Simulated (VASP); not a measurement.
Input of a VASP 6.6.1 run:

File INCAR:

```
SYSTEM = GaN
PREC = Accurate
ENCUT = 520
EDIFF = 1E-7
ISMEAR = 0
SIGMA = 0.05
LREAL = .False.
LASPH = .True.
NELM = 80
ALGO = Normal
ISIF = 2
LWAVE = .False.
LCHARG = .False.
GGA = PE
NBANDS = 16
```

The input KPOINTS:

```
Automatic mesh
0
Gamma
  10 10 10
  0 0 0
```

Contents of POSCAR:

```
GaN
1.0
    0.0000000000      2.2742384928      2.2742384928
    2.2742384928      0.0000000000      2.2742384928
    2.2742384928      2.2742384928      0.0000000000
Ga N
1 1
Direct
    0.0000000000      0.0000000000      0.0000000000
    0.7500000000      0.7500000000      0.6800429457
```

Potentials or basis: VASP PAW PBE potentials, release 64 (Ga_d, N).

The run is started by

```console
$ cat potpaw_PBE.64/Ga_d/POTCAR potpaw_PBE.64/N/POTCAR > POTCAR
$ mpirun -np 1 vasp_std > vasp.out
```

Question: Predict the band gap on the k mesh.

Answer: 1.26 eV.

Question: Predict the largest force.

Answer: 3.032 eV/Å.

Question: Estimate the pressure.

Answer: 4.7 GPa.

Forces in eV/Å, atoms in the order of the input:
```
Ga  -1.946 -1.946  1.273
N    1.946  1.946 -1.273
```

Caveat: the cell differs from its parent crystal (atom 2 (N) moved by (-0.225, +0.000) A along [1 1 0] and z); the cell stands under pressure; forces of over 1 eV/Å act on the atoms, so gaps and moduli don't describe the material at rest.

Timing: the PBE single point behind this (2 atoms in its input) took 95 s of wall time on one MPI rank of Intel Xeon 8259CL. The host was shared, so the time is rough.
